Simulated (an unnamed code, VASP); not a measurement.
## Two plane-wave programs on Si

File INCAR:

```
ALGO = Fast
EDIFF = 1E-7
ENCUT = 520
ISIF = 2
ISMEAR = 0
LASPH = True
LCHARG = False
LREAL = False
LWAVE = False
NBANDS = 26
NELM = 80
PREC = Accurate
SIGMA = 0.15
```

The input KPOINTS:

```
k-points
0
Gamma
  8 8 8
```

File POSCAR:

```
Si
1.0
   -3.1851837070      3.1851837070      3.2836945433
    3.1851837070     -3.1851837070      3.2836945433
    3.1851837070      3.1851837070     -3.2836945433
Si
8
Direct
    0.2044837085      0.2044837085      0.2044837085
    0.5000000000      0.0000000000      0.2955162915
    0.2955162915      0.5000000000      0.0000000000
    0.0000000000      0.2955162915      0.5000000000
    0.7955162915      0.7955162915      0.7955162915
    0.5000000000      0.0000000000      0.7044837085
    0.7044837085      0.5000000000      0.0000000000
    0.0000000000      0.7044837085      0.5000000000
```

Input for the unnamed code:

```yaml
crystal:
  lattice:
    - [-3.185183707, 3.185183707, 3.2836945433]
    - [3.185183707, -3.185183707, 3.2836945433]
    - [3.185183707, 3.185183707, -3.2836945433]
  atoms:
    - { symbol: Si, position: [0.2044837085, 0.2044837085, 0.2044837085] }
    - { symbol: Si, position: [0.5, 0.0, 0.2955162915] }
    - { symbol: Si, position: [0.2955162915, 0.5, 0.0] }
    - { symbol: Si, position: [0.0, 0.2955162915, 0.5] }
    - { symbol: Si, position: [0.7955162915, 0.7955162915, 0.7955162915] }
    - { symbol: Si, position: [0.5, 0.0, 0.7044837085] }
    - { symbol: Si, position: [0.7044837085, 0.5, 0.0] }
    - { symbol: Si, position: [0.0, 0.7044837085, 0.5] }
basis:
  ecutwfc: 420
kpoints:
  mp_grid: { grid: [8, 8, 8] }
hamiltonian:
  xc: lda
scf:
  occupations: { method: gaussian, width: 0.15 }
output:
  forces: true
  stress: true
  eigenvalues: true
```

Change from the starting cell: strain -0.030 along x and y, +0.000 along z, atoms carried along.

Alike in both runs: task single point; functional LDA; k mesh 8 × 8 × 8; occupations gaussian, width 0.15 eV; no spin polarisation.

```csv
,VASP,unnamed code
version,VASP 6.6.1,unnamed code
potentials or method,"VASP PAW LDA potentials, release 64 (Si)","scalar-relativistic, plane waves, PAW"
plane-wave cutoff (eV),520,420
valence electrons in the cell,32,32
```

```csv
,VASP,unnamed code,unnamed code less VASP
gap on the k mesh at the Fermi level (eV),none,none,-
pressure (GPa),7.4,7.3,-0.07
"traceless stress, the component that is largest in VASP (GPa)",-3.48,-3.47,+0.010
rms of the force components (eV/Å),0.235,0.231,-0.0041
```

LDA's correlation is that of Perdew and Zunger in VASP and of Perdew and Wang (1992) in the unnamed code. Atom by atom the forces differ by 0.005 eV/Å (rms over components). A gap of «none» marks a metal or a gap that the smearing closes.

Time and hardware:

|  | unnamed code | VASP |
| --- | --- | --- |
| wall time | 26 s | not given |
| run on | 2 threads | 1 core |
| processor | AMD EPYC (Zen 3) | virtual AMD Turin |
| launch command | `dft run input.yaml --threads 2 --pin off --max-ram 5120MiB --backend cpu --events-out ev --progress --plain --runs-dir out` | `mpirun -np 1 vasp_std > vasp.out` |

Each run was timed once on a shared host, so it is rough. A run may also have computed things that aren't shown. The unnamed code was a development build. These times show the scale of the cost.
